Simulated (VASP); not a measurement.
# Hg3GeO (Pmmm) in VASP: single point with PBE

Aim: the single point of Hg3GeO with PBE.

Everything below comes from runs of VASP 6.6.1. Logs are shortened: lines on timing, memory, paths and dates and some standing lists are left out, and cuts for length are marked.

**1. The cell of the first run**

It takes space group Pmmm (No. 47, orthorhombic). Conventional cell: a = 4.077 Å, b = 5.242 Å, c = 5.584 Å, α = 90.00°, β = 90.00°, γ = 90.00°. Within 4.4 Å of Ge (site symmetry mmm) lie 12 Hg at 3.32 to 3.83 Å and 2 Ge at 4.08 Å and 8 O at 4.34 Å. Hg (site symmetry mmm) has 2 O at 2.04 Å within 2.7 Å. Within 3.9 Å of Hg (site symmetry mmm) lie 2 O at 2.79 Å and 4 Ge at 3.32 Å and 8 Hg at 3.46 to 3.83 Å. Within 3.5 Å of Hg (site symmetry mmm) lie 2 O at 2.62 Å and 4 Hg at 3.32 Å and 4 Ge at 3.46 Å. O (site symmetry mmm) has 6 Hg at 2.04 to 2.79 Å within 2.8 Å.

The cell was generated, and may not be a known phase.

**2. Single point, PBE**

Contents of INCAR:

```
SYSTEM = Hg3GeO
PREC = Accurate
ENCUT = 600
EDIFF = 1E-6
ISMEAR = 0
SIGMA = 0.15
LREAL = .FALSE.
LASPH = .TRUE.
NELM = 120
ALGO = Normal
ISIF = 2
LWAVE = .FALSE.
LCHARG = .FALSE.
GGA = PE
NBANDS = 36
GGA_COMPAT = .FALSE.
```

Contents of KPOINTS:

```
regular mesh
0
G
  3 3 3
  0 0 0
```

Contents of POSCAR:

```
Hg3GeO
1.0
    4.0767872460      0.0000000000      0.0000000000
    0.0000000000      5.2418082527      0.0000000000
    0.0000000000      0.0000000000      5.5843016324
Ge Hg O
1 3 1
Direct
    0.0000000000      0.0000000000      0.0000000000
    0.0000000000      0.5000000000      0.5000000000
    0.5000000000      0.5000000000      0.0000000000
    0.5000000000      0.0000000000      0.5000000000
    0.5000000000      0.5000000000      0.5000000000
```

Potentials or basis: VASP PAW PBE potentials, release 64 (Ge_d, Hg, O).

On the command line:

```bash
> cat potpaw_PBE.64/Ge_d/POTCAR potpaw_PBE.64/Hg/POTCAR potpaw_PBE.64/O/POTCAR > POTCAR
> mpirun -np 1 vasp_std > vasp.out
```

OUTCAR:

```text
SYSTEM = Hg3GeO
   PREC = Accurate
   ENCUT = 600
   EDIFF = 1E-6
   ISMEAR = 0
   LREAL = .FALSE.
   LASPH = .TRUE.
   NELM = 120
   ISIF = 2
   GGA = PE

 ion  position               nearest neighbor table
   1  0.000  0.000  0.000-   3 3.32   3 3.32   3 3.32   3 3.32
   2  0.000  0.500  0.500-   5 2.04   5 2.04   4 3.32   4 3.32   4 3.32   4 3.32   3 3.46   3 3.46
                             3 3.46   3 3.46
   3  0.500  0.500  0.000-   5 2.79   5 2.79   1 3.32   1 3.32   1 3.32   1 3.32   2 3.46   2 3.46
                             2 3.46   2 3.46   4 3.83   4 3.83   4 3.83   4 3.83
   4  0.500  0.000  0.500-   5 2.62   5 2.62   2 3.32   2 3.32   2 3.32   2 3.32   3 3.83   3 3.83
                             3 3.83   3 3.83
   5  0.500  0.500  0.500-   2 2.04   2 2.04   4 2.62   4 2.62   3 2.79   3 2.79

  LATTYP: Found a simple orthorhombic cell.
 ALAT       =     4.0767872460
 B/A-ratio  =     1.2857693906
 C/A-ratio  =     1.3697799997

  Lattice vectors:

 A1 = (   4.0767872460,   0.0000000000,   0.0000000000)
 A2 = (   0.0000000000,   5.2418082527,   0.0000000000)
 A3 = (   0.0000000000,   0.0000000000,   5.5843016324)

Analysis of symmetry for initial positions (statically):
=====================================================================
 Subroutine PRICEL returns:
 Original cell was already a primitive cell.

 Routine SETGRP: Setting up the symmetry group for a
 simple orthorhombic supercell.

 Subroutine GETGRP returns: Found  8 space group operations
 (whereof  8 operations were pure point group operations)
 out of a pool of  8 trial point group operations.

The static configuration has the point symmetry D_2h.

Analysis of symmetry for dynamics (positions and initial velocities):
=====================================================================
 Subroutine PRICEL returns:
 Original cell was already a primitive cell.

 Routine SETGRP: Setting up the symmetry group for a
 simple orthorhombic supercell.

 Subroutine GETGRP returns: Found  8 space group operations
 (whereof  8 operations were pure point group operations)
 out of a pool of  8 trial point group operations.

The dynamic configuration has the point symmetry D_2h.

 Subroutine INISYM returns: Found  8 space group operations
 (whereof  8 operations are pure point group operations),
 and found     1 'primitive' translations

----------------------------------------------------------------------------------------

[... 82 lines left out ...]
   LREAL  =      F    real-space projection
   EDIFFG = 0.1E-04   stopping-criterion for IOM
   NSW    =      0    number of steps for IOM
   IBRION =     -1    ionic relax: 0-MD 1-quasi-New 2-CG
   NFREE  =      0    steps in history (QN), initial steepest desc. (CG)
   ISIF   =      2    stress and relaxation
   ISYM   =      2    0-nonsym 1-usesym 2-fastsym
   POTIM  = 0.5000    time-step for ionic-motion
   TEBEG  =    0.0;   TEEND  =   0.0 temperature during run
   PSTRESS=    0.0 pullay stress
   NELECT =      56.0000    total number of electrons
   NUPDOWN=      -1.0000    fix difference up-down
   EMIN   =  10.00;   EMAX   =-10.00  energy-range for DOS
   EFERMI =   0.00;   METHOD = LEGACY
   ISMEAR =     0;   SIGMA  =   0.15  broadening in eV -4-tet -1-fermi 0-gaus
   EFERMI_NEDOS =   21; number of points for ismear=-14 and -15
   IALGO  =     38    algorithm
   IMIX   =      4    mixing-type and parameters
     AMIX     =   0.40;   BMIX     =  1.00
     AMIX_MAG =   1.60;   BMIX_MAG =  1.00
  volume/ion in A,a.u.               =      23.87       161.06
  Fermi-wavevector in a.u.,A,eV,Ry     =   1.272179  2.404069 22.020198  1.618439
  Thomas-Fermi vector in A             =   2.405071
   LORBIT       =      0    0 simple, 1 ext, 2 COOP (PROOUT), +10 PAW based schemes
   GGA     = PE    functional components
   LHFCALC =     F    Hartree Fock is set to
   AEXX    =    0.0000 exact exchange contribution
   IVDW    =     0    specifies the selected vdW correction
   LEPSILON=     F    determine dielectric tensor
   LRPA    =     F    only Hartree local field effects (RPA)
 non-spin polarized calculation
 Gauss-broadening in eV      SIGMA  =   0.15
  energy-cutoff  :      600.00
  volume of cell :      119.34
 maximum number of plane-waves:      3999
 NGX is ok and might be reduce to    36
   NGX = 17   NGY = 21   NGZ = 23

 number of electron      55.9999998 magnetization

 Free energy of the ion-electron system (eV)
  ---------------------------------------------------
  ext. energy  EPLUGINS =         0.00000000
  ---------------------------------------------------
  free energy    TOTEN  =        -8.11076318 eV

  energy without entropy =       -8.05121893  energy(sigma->0) =       -8.08099106

 E-fermi :   2.3567     XC(G=0):  -9.9076

 val. band max:        2.3106031888   @ k =   0.3333   0.0000   0.0000
 cond. band min:       2.3649756087   @ k =   0.3333   0.3333   0.0000
 fundamental gap:      0.0543724199
 Fermi energy:         2.3567392886

 k-point     1 :       0.0000    0.0000    0.0000
  band No.  band energies     occupation
      1     -22.8967      2.00000
      2     -22.8902      2.00000
      3     -22.8719      2.00000
      4     -22.8452      2.00000
      5     -22.8433      2.00000
      6     -16.6255      2.00000
[... 301 lines left out ...]
     35       8.2048      0.00000
     36       8.5030      0.00000

------------------------ aborting loop because EDIFF is reached ----------------------------------------

  FORCE on cell =-STRESS in cart. coord.  units (eV):
  Direction    XX          YY          ZZ          XY          YZ          ZX
  --------------------------------------------------------------------------------------
  -------------------------------------------------------------------------------------
  Total        0.8381958      0.2519729      0.3233977      0.0000000      0.0000000      0.0000000
  in kB       11.2535108      3.3829558      4.3418959      0.0000000      0.0000000      0.0000000
  external PRESSURE =       6.3261208 kB  Pullay stress =       0.0000000 kB

 VOLUME and BASIS-vectors are now :
 -----------------------------------------------------------------------------
  energy-cutoff  :      600.00
  volume of cell :      119.34
      direct lattice vectors                 reciprocal lattice vectors
     4.076787246  0.000000000  0.000000000     0.245291191  0.000000000  0.000000000
     0.000000000  5.241808253  0.000000000     0.000000000  0.190773861  0.000000000
     0.000000000  0.000000000  5.584301632     0.000000000  0.000000000  0.179073421

 POSITION                                       TOTAL-FORCE (eV/Angst)
 -----------------------------------------------------------------------------------
      0.00000      0.00000      0.00000         0.000000      0.000000      0.000000
      0.00000      2.62090      2.79215         0.000000      0.000000      0.000000
      2.03839      2.62090      0.00000         0.000000      0.000000      0.000000
      2.03839      0.00000      2.79215         0.000000      0.000000      0.000000
      2.03839      2.62090      2.79215         0.000000      0.000000      0.000000
 -----------------------------------------------------------------------------------
    total drift:                                0.000000      0.000000      0.000000

  FREE ENERGIE OF THE ION-ELECTRON SYSTEM (eV)
  ---------------------------------------------------
  free  energy   TOTEN  =        -8.1107631773 eV

  energy  without entropy=       -8.0512189347  energy(sigma->0) =       -8.08099106
```

Run time: 39 s. Hardware: 1 thread of Intel Xeon 8481C, shared host; peak memory 0.27 GiB.

Results:

| Item | Value |
| --- | --- |
| Free energy | -8.1108 eV |
| Pressure | 0.6 GPa |
| Band gap on the k mesh | zero (bands 28 and 29 overlap by 1.19 eV) |

Stress tensor (GPa, compression positive):
```
1.13 0.00 0.00
0.00 0.34 0.00
0.00 0.00 0.43
```

Caveat: the k points lie up to 0.51 Å⁻¹ apart, too coarse for converged energies and pressures of a metal; spin-orbit coupling is left out, which moves the levels of the heavy elements.

The gap in the log of VASP goes by the Fermi energy; the results here count the filled bands.